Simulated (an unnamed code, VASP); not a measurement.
## Two plane-wave programs on InSb

```
In Sb
1.0
     4.54650    0.00000    0.00000
     0.00000    6.42973    0.00000
     0.00000    0.00000    4.57355
In Sb
2 2
Direct
  0.00000 0.00047 0.00000
  0.50000 0.50047 0.50000
  0.00000 0.24953 0.50000
  0.50000 0.74953 0.00000
```

Alike in both runs: task single point; functional LDA; k mesh 10 × 8 × 10; occupations gaussian, width 0.1 eV; no spin polarisation.

```csv
,VASP,unnamed code
version,VASP 6.6.1,unnamed code
potentials or method,"VASP PAW LDA potentials, release 64 (In_d, Sb)","scalar-relativistic, plane waves, PAW"
plane-wave cutoff (eV),500,420
valence electrons in the cell,36,56
```

|  | VASP | unnamed code | unnamed code less VASP |
| --- | --- | --- | --- |
| gap on the k mesh at the Fermi level (eV) | none | none | - |
| pressure (GPa) | 0.2 | 0.2 | -0.09 |
| traceless stress, the component that is largest in VASP (GPa) | -0.21 | -0.21 | +0.002 |

LDA's correlation is that of Perdew and Zunger in VASP and of Perdew and Wang (1992) in the unnamed code. A gap of «none» marks a metal or a gap that the smearing closes. VASP's potentials hold 36 valence electrons a cell and the unnamed code's 56, so a difference there can come from the potentials and not from the codes.

Neither program's run includes spin-orbit coupling.

Cost of the runs:

- unnamed code: 55 s of wall time on 4 threads of an Intel Xeon at 2.7 GHz, started by `dft run input.yaml --threads 4 --pin off --max-ram 8192MiB --backend cpu --events-out ev --progress --plain --runs-dir out`.

Each time is that of a single run on a shared host, so it is rough. A time includes anything else that the run computed. The unnamed code was a development build. These times show the scale of the cost.
